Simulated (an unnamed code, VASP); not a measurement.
## Bi3S in VASP and in the unnamed code

```
CELL_PARAMETERS angstrom
0.00000 5.05150 5.05150
5.05150 0.00000 5.05150
5.05150 5.05150 0.00000
ATOMIC_POSITIONS crystal
Bi 0.00000 0.00000 0.00000
Bi 0.25000 0.25000 0.25000
Bi 0.75000 0.75000 0.75000
S 0.50000 0.50000 0.50000
```

Alike in both runs: task single point; functional PBE; k mesh 4 × 4 × 4; occupations gaussian, width 0.1 eV; no spin polarisation.

```csv
,VASP,unnamed code
version,VASP 6.6.1,unnamed code
potentials or method,"VASP PAW PBE potentials, release 64 (Bi_d, S)","scalar-relativistic, plane waves, PAW"
plane-wave cutoff (eV),500,420
valence electrons in the cell,51,51
```

The unnamed code gave:

- gap on the k mesh at the Fermi level (eV): none
- pressure (GPa): -6.3

**Question.** Which values does VASP return?

**Answer.** gap on the k mesh at the Fermi level (eV): none; pressure (GPa): -6.5.

A gap of «none» marks a metal or a gap that the smearing closes.

Spin-orbit coupling is off throughout.

Run times:

- unnamed code: 8.7 s of wall time on 1 thread of an AMD EPYC (Zen 3), started by `dft run input.yaml --threads 1 --pin off --max-ram 2560MiB --backend cpu --events-out ev --progress --plain --runs-dir out`.

Each time is that of a single run on a host shared with other jobs, which can slow it. A run may also have computed things that aren't shown. The unnamed code was a development build. These times show the scale of the cost.
